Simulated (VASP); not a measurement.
Set up this calculation in VASP 6.6.1, as the native input.

| Quantity | Value |
| --- | --- |
| Task | single point |
| Functional | PBE |
| Potentials or basis | VASP PAW PBE potentials, release 64 (Mg, Se) |
| Cutoff | 600 eV |
| k mesh | 3 × 3 × 3 |
| Occupations | gaussian, width 0.2 eV |
| Spin | no spin polarisation |
| Dipole correction | no |
| Further INCAR settings | ALGO = Normal; EDIFF = 1e-06; NBANDS = 24 |

The structure of Mg3Se4 lies in POSCAR:

```
Mg3Se4
1.0
    5.4338520149      0.0000000000      0.0000000000
    0.0000000000      5.4338520149      0.0000000000
    0.0000000000      0.0000000000      5.4338520149
Mg Se
3 4
Direct
    0.0000000000      0.5000000000      0.5000000000
    0.5000000000      0.0000000000      0.5000000000
    0.5000000000      0.5000000000      0.0000000000
    0.5000000000      0.5000000000      0.5000000000
    0.5000000000      0.0000000000      0.0000000000
    0.0000000000      0.5000000000      0.0000000000
    0.0000000000      0.0000000000      0.5000000000
```

This cell differs from its parent crystal: atoms taken out.

One way to write it, as run:

INCAR

```
PREC = Accurate ; ENCUT = 600
EDIFF = 1E-6 ; ISMEAR = 0
SIGMA = 0.2 ; LREAL = False
LASPH = True ; NELM = 120
ALGO = Normal ; ISIF = 2
LWAVE = False ; LCHARG = False
GGA = PE ; NBANDS = 24
GGA_COMPAT = False
```

KPOINTS

```
Automatic mesh
0
Gamma
  3 3 3
```

Potentials or basis: VASP PAW PBE potentials, release 64 (Mg, Se).

Command:

```sh
$ cat potpaw_PBE.64/Mg/POTCAR potpaw_PBE.64/Se/POTCAR > POTCAR
$ mpirun -np 1 vasp_std > vasp.out
```

It gave:

```
Pressure               : -0.4 GPa
Band gap on the k mesh : zero (bands 15 and 16 overlap by 0.45 eV)
```

Caveat: the k points lie up to 0.39 Å⁻¹ apart; the cell differs from its parent crystal (atoms taken out); semilocal functionals underestimate gaps, and a narrow one can read as zero.

It took 28 s on 1 thread of Intel Xeon 8481C (shared host), peak memory 0.3 GiB.
